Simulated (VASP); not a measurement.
# C (Fd-3m) in VASP: notebook

Runs on C. Level: PBE. Tasks: electric field gradients.

Program: VASP 6.6.1. These are calculated values, not measurements. Logs are shortened: lines on timing, memory, paths and dates and some standing lists are left out, and cuts for length are marked.

### Step 1. The cell of the first run

It takes space group Fd-3m (No. 227, cubic). Conventional cell: a = 3.536 Å, b = 3.536 Å, c = 3.536 Å, α = 90.00°, β = 90.00°, γ = 90.00°. C (site symmetry -43m) has 4 C at 1.53 Å within 2.0 Å.

### Step 2. Electric field gradients, PBE (5.52 Å³/atom)

INCAR

```
PREC     = Accurate       # precision mode
ENCUT    = 520            # plane-wave cutoff, eV
EDIFF    = 1E-8           # SCF threshold, eV
ISMEAR   = -1             # smearing method
SIGMA    = 0.05           # smearing width, eV
LREAL    = False          # projectors in reciprocal space
LASPH    = True           # aspherical terms in the spheres
NELM     = 120            # most SCF steps
ALGO     = Normal         # electronic algorithm
ISIF     = 2              # what is computed and relaxed
LWAVE    = False          # write WAVECAR
LCHARG   = False          # write CHGCAR
GGA      = PE             # functional
LEFG     = True         
NBANDS   = 11             # bands
GGA_COMPAT= False
```

KPOINTS

```
Automatic mesh
0
Gamma
  13 13 13
```

POSCAR

```
C
1.0
    0.0000000000      1.7677686436      1.7677686436
    1.7677686436      0.0000000000      1.7677686436
    1.7677686436      1.7677686436      0.0000000000
C
2
Direct
    0.0000000000      0.0000000000      0.0000000000
    0.2500000000      0.2500000000      0.2500000000
```

Potentials or basis: VASP PAW PBE potentials, release 64 (C).

Started as:

```sh
cat potpaw_PBE.64/C/POTCAR > POTCAR
mpirun -np 1 vasp_std > vasp.out
```

OUTCAR:

```text
PREC = Accurate
   ENCUT = 520
   EDIFF = 1E-8
   ISMEAR = -1
   LREAL = False
   LASPH = True
   NELM = 120
   ISIF = 2
   GGA = PE

 ion  position               nearest neighbor table
   1  0.000  0.000  0.000-   2 1.53   2 1.53   2 1.53   2 1.53
   2  0.250  0.250  0.250-   1 1.53   1 1.53   1 1.53   1 1.53

  LATTYP: Found a face centered cubic cell.
 ALAT       =     3.5355372872

  Lattice vectors:

 A1 = (   0.0000000000,   1.7677686436,   1.7677686436)
 A2 = (   1.7677686436,   0.0000000000,   1.7677686436)
 A3 = (   1.7677686436,   1.7677686436,   0.0000000000)

Analysis of symmetry for initial positions (statically):
=====================================================================
 Subroutine PRICEL returns:
 Original cell was already a primitive cell.

 Routine SETGRP: Setting up the symmetry group for a
 face centered cubic supercell.

 Subroutine GETGRP returns: Found 48 space group operations
 (whereof 24 operations were pure point group operations)
 out of a pool of 48 trial point group operations.

The static configuration has the point symmetry T_d .
 The point group associated with its full space group is O_h .

Analysis of symmetry for dynamics (positions and initial velocities):
=====================================================================
 Subroutine PRICEL returns:
 Original cell was already a primitive cell.

 Routine SETGRP: Setting up the symmetry group for a
 face centered cubic supercell.

 Subroutine GETGRP returns: Found 48 space group operations
 (whereof 24 operations were pure point group operations)
 out of a pool of 48 trial point group operations.

The dynamic configuration has the point symmetry T_d .
 The point group associated with its full space group is O_h .

 Subroutine INISYM returns: Found 48 space group operations
 (whereof 24 operations are pure point group operations),
 and found     1 'primitive' translations

----------------------------------------------------------------------------------------

                                     Primitive cell

  volume of cell :      11.0486

  direct lattice vectors                    reciprocal lattice vectors
     0.000000000  1.767768644  1.767768644    -0.282842442  0.282842442  0.282842442
[... 133 lines left out ...]
 E-fermi :  11.0276     XC(G=0): -13.3837

 val. band max:       10.1151678553   @ k =   0.0000   0.0000   0.0000
 cond. band min:      14.3144516748   @ k =   0.3846   0.3846   0.0000
 fundamental gap:      4.1992838195
 Fermi energy:        11.0276330690

 k-point     1 :       0.0000    0.0000    0.0000
  band No.  band energies     occupation
      1     -11.7198      2.00000
      2      10.1152      2.00000
      3      10.1152      2.00000
      4      10.1152      2.00000
      5      15.7777      0.00000
      6      15.7777      0.00000
      7      15.7777      0.00000
      8      24.0567      0.00000
      9      29.7501      0.00000
     10      36.9411      0.00000
     11      36.9411      0.00000
[... 309 lines left out ...]
 k-point    24 :       0.4615    0.1538    0.0000
  band No.  band energies     occupation
      1      -6.6020      2.00000
      2      -1.3393      2.00000
      3       5.5985      2.00000
      4       6.1119      2.00000
      5      17.3005      0.00000
      6      20.8813      0.00000
      7      21.3424      0.00000
      8      24.2873      0.00000
      9      31.0466      0.00000
     10      33.8910      0.00000
     11      37.5699      0.00000

 [... further k-points ...]

------------------------ aborting loop because EDIFF is reached ----------------------------------------

  FORCE on cell =-STRESS in cart. coord.  units (eV):
  Direction    XX          YY          ZZ          XY          YZ          ZX
  --------------------------------------------------------------------------------------
  -------------------------------------------------------------------------------------
  Total        1.0156473      1.0156473      1.0156473     -0.0000000     -0.0000000      0.0000000
  in kB      147.2811737    147.2811737    147.2811737     -0.0000000     -0.0000000      0.0000000
  external PRESSURE =     147.2811737 kB  Pullay stress =       0.0000000 kB

 VOLUME and BASIS-vectors are now :
 -----------------------------------------------------------------------------
  energy-cutoff  :      520.00
  volume of cell :       11.05
      direct lattice vectors                 reciprocal lattice vectors
     0.000000000  1.767768644  1.767768644    -0.282842442  0.282842442  0.282842442
     1.767768644  0.000000000  1.767768644     0.282842442 -0.282842442  0.282842442
     1.767768644  1.767768644  0.000000000     0.282842442  0.282842442 -0.282842442

 POSITION                                       TOTAL-FORCE (eV/Angst)
 -----------------------------------------------------------------------------------
      0.00000      0.00000      0.00000        -0.000000     -0.000000     -0.000000
      0.88388      0.88388      0.88388         0.000000      0.000000      0.000000
 -----------------------------------------------------------------------------------
    total drift:                                0.000000      0.000000      0.000000

  FREE ENERGIE OF THE ION-ELECTRON SYSTEM (eV)
  ---------------------------------------------------
  free  energy   TOTEN  =       -18.1692136806 eV

  energy  without entropy=      -18.1692136805  energy(sigma->0) =      -18.16921368

 Electric field gradients (V/A^2)
---------------------------------------------------------------------
 ion       V_xx      V_yy      V_zz      V_xy      V_xz      V_yz
---------------------------------------------------------------------
   1       0.000     0.000    -0.000    -0.000    -0.000    -0.000
   2       0.000    -0.000    -0.000    -0.000    -0.000    -0.000
---------------------------------------------------------------------

 Electric field gradients after diagonalization (V/A^2)
 (convention: |V_zz| > |V_xx| > |V_yy|)
----------------------------------------------------------------------
 ion       V_xx      V_yy      V_zz     asymmetry (V_yy - V_xx)/ V_zz
----------------------------------------------------------------------
   1       0.000     0.000    -0.000       0.000
   2       0.000     0.000    -0.000       0.000
----------------------------------------------------------------------

           NMR quadrupolar parameters

 Cq : quadrupolar parameter    Cq=e*Q*V_zz/h
 eta: asymmetry parameters     (V_yy - V_xx)/ V_zz
 Q  : nuclear electric quadrupole moment in mb (millibarn)
----------------------------------------------------------------------
 ion       Cq(MHz)       eta       Q (mb)
----------------------------------------------------------------------
   1      -0.000       0.000       1.000
   2      -0.000       0.000       1.000
----------------------------------------------------------------------
```

OSZICAR:

```text
N       E                     dE             d eps       ncg     rms          rms(c)
DAV:   1     0.648015659832E+00    0.64802E+00   -0.48358E+03  1888   0.721E+02
DAV:   2    -0.184699169959E+02   -0.19118E+02   -0.18205E+02  2470   0.124E+02
DAV:   3    -0.188597902984E+02   -0.38987E+00   -0.38879E+00  2181   0.137E+01
DAV:   4    -0.188604123600E+02   -0.62206E-03   -0.62205E-03  1985   0.676E-01
DAV:   5    -0.188604130578E+02   -0.69775E-06   -0.69770E-06  2139   0.215E-02    0.575E+00
DAV:   6    -0.183417304244E+02    0.51868E+00   -0.27083E-01  1887   0.368E+00    0.344E+00
DAV:   7    -0.181672703265E+02    0.17446E+00   -0.32904E-01  2010   0.411E+00    0.801E-01
DAV:   8    -0.181691544723E+02   -0.18841E-02   -0.90555E-03  1944   0.717E-01    0.445E-02
DAV:   9    -0.181691928914E+02   -0.38419E-04   -0.61564E-05  2191   0.632E-02    0.251E-02
DAV:  10    -0.181692136407E+02   -0.20749E-04   -0.15126E-05  1977   0.345E-02    0.538E-03
DAV:  11    -0.181692137273E+02   -0.86622E-07   -0.25559E-07  2290   0.460E-03    0.507E-04
DAV:  12    -0.181692136876E+02    0.39698E-07   -0.16392E-08  1983   0.127E-03    0.283E-04
DAV:  13    -0.181692136806E+02    0.70584E-08   -0.68946E-10  1038   0.215E-04
   1 F= -.18169214E+02 E0= -.18169214E+02  d E =-.324697E-10
```

Wall time 6.8 s (1 thread of Intel Xeon 8481C, shared host); peak memory 0.12 GiB.

Results:

* Free energy: -18.1692 eV
* Pressure: 14.7 GPa
* Band gap on the k mesh: 4.20 eV (least direct gap 5.66 eV)
* Largest electric field gradient by atom: under 0.05 V/Å² on every atom

Levels at points of the mesh, in eV from the valence-band top:
```
           k point  band 1  band 2  band 3  band 4  band 5  band 6  band 7  band 8
(0.00, 0.00, 0.00)  -21.84    0.00    0.00    0.00    5.66    5.66    5.66   13.94
```

Caveat: the cell stands under pressure; an odd mesh through Γ misses points on the zone boundary, where band edges can lie.

### Step 3. Electric field gradients, PBE

INCAR

```
SYSTEM = C
ALGO = Normal
EDIFF = 1E-8
ENCUT = 520
GGA = PE
GGA_COMPAT = .False.
ISIF = 2
ISMEAR = -1
LASPH = .True.
LCHARG = .False.
LEFG = .True.
LREAL = .False.
LWAVE = .False.
NBANDS = 11
NELM = 120
PREC = Accurate
SIGMA = 0.05
```

KPOINTS

```
k-points
0
Gamma
  13 13 13
  0 0 0
```

POSCAR is that of step 2.

Potentials or basis: VASP PAW PBE potentials, release 64 (C).

Started as:

```sh
cat potpaw_PBE.64/C/POTCAR > POTCAR
mpirun -np 1 vasp_std > vasp.out
```

OUTCAR:

```text
SYSTEM = C
   EDIFF = 1E-8
   ENCUT = 520
   GGA = PE
   ISIF = 2
   ISMEAR = -1
   LASPH = .True.
   LREAL = .False.
   NELM = 120
   PREC = Accurate

 ion  position               nearest neighbor table
   1  0.000  0.000  0.000-   2 1.53   2 1.53   2 1.53   2 1.53
   2  0.250  0.250  0.250-   1 1.53   1 1.53   1 1.53   1 1.53

  LATTYP: Found a face centered cubic cell.
 ALAT       =     3.5355372872

  Lattice vectors:

 A1 = (   0.0000000000,   1.7677686436,   1.7677686436)
[... 550 lines left out ...]
  ---------------------------------------------------
  free  energy   TOTEN  =       -18.1692136806 eV

  energy  without entropy=      -18.1692136805  energy(sigma->0) =      -18.16921368

 Electric field gradients (V/A^2)
---------------------------------------------------------------------
 ion       V_xx      V_yy      V_zz      V_xy      V_xz      V_yz
---------------------------------------------------------------------
   1       0.000     0.000    -0.000    -0.000    -0.000    -0.000
   2       0.000    -0.000    -0.000    -0.000    -0.000    -0.000
---------------------------------------------------------------------

 Electric field gradients after diagonalization (V/A^2)
 (convention: |V_zz| > |V_xx| > |V_yy|)
----------------------------------------------------------------------
 ion       V_xx      V_yy      V_zz     asymmetry (V_yy - V_xx)/ V_zz
----------------------------------------------------------------------
   1       0.000     0.000    -0.000       0.000
   2       0.000     0.000    -0.000       0.000
----------------------------------------------------------------------

           NMR quadrupolar parameters

 Cq : quadrupolar parameter    Cq=e*Q*V_zz/h
 eta: asymmetry parameters     (V_yy - V_xx)/ V_zz
 Q  : nuclear electric quadrupole moment in mb (millibarn)
----------------------------------------------------------------------
 ion       Cq(MHz)       eta       Q (mb)
----------------------------------------------------------------------
   1      -0.000       0.000       1.000
   2      -0.000       0.000       1.000
----------------------------------------------------------------------
```

OSZICAR:

```text
N       E                     dE             d eps       ncg     rms          rms(c)
DAV:   1     0.648015659832E+00    0.64802E+00   -0.48358E+03  1888   0.721E+02
DAV:   2    -0.184699169959E+02   -0.19118E+02   -0.18205E+02  2470   0.124E+02
DAV:   3    -0.188597902984E+02   -0.38987E+00   -0.38879E+00  2181   0.137E+01
DAV:   4    -0.188604123600E+02   -0.62206E-03   -0.62205E-03  1985   0.676E-01
DAV:   5    -0.188604130578E+02   -0.69775E-06   -0.69770E-06  2139   0.215E-02    0.575E+00
DAV:   6    -0.183417304244E+02    0.51868E+00   -0.27083E-01  1887   0.368E+00    0.344E+00
DAV:   7    -0.181672703265E+02    0.17446E+00   -0.32904E-01  2010   0.411E+00    0.801E-01
DAV:   8    -0.181691544723E+02   -0.18841E-02   -0.90555E-03  1944   0.717E-01    0.445E-02
DAV:   9    -0.181691928914E+02   -0.38419E-04   -0.61564E-05  2191   0.632E-02    0.251E-02
DAV:  10    -0.181692136407E+02   -0.20749E-04   -0.15126E-05  1977   0.345E-02    0.538E-03
DAV:  11    -0.181692137273E+02   -0.86622E-07   -0.25559E-07  2290   0.460E-03    0.507E-04
DAV:  12    -0.181692136876E+02    0.39698E-07   -0.16392E-08  1983   0.127E-03    0.283E-04
DAV:  13    -0.181692136806E+02    0.70584E-08   -0.68946E-10  1038   0.215E-04
   1 F= -.18169214E+02 E0= -.18169214E+02  d E =-.324697E-10
```

It took 8.2 s on 1 thread of Intel Xeon (Emerald Rapids), shared host; peak memory 0.12 GiB.

Results:

* Free energy: -18.1692 eV
* Pressure: 14.7 GPa
* Band gap on the k mesh: 4.20 eV (least direct gap 5.66 eV)
* Largest electric field gradient by atom: under 0.05 V/Å² on every atom

Caveat: the cell stands under pressure; an odd mesh through Γ misses points on the zone boundary, where band edges can lie.
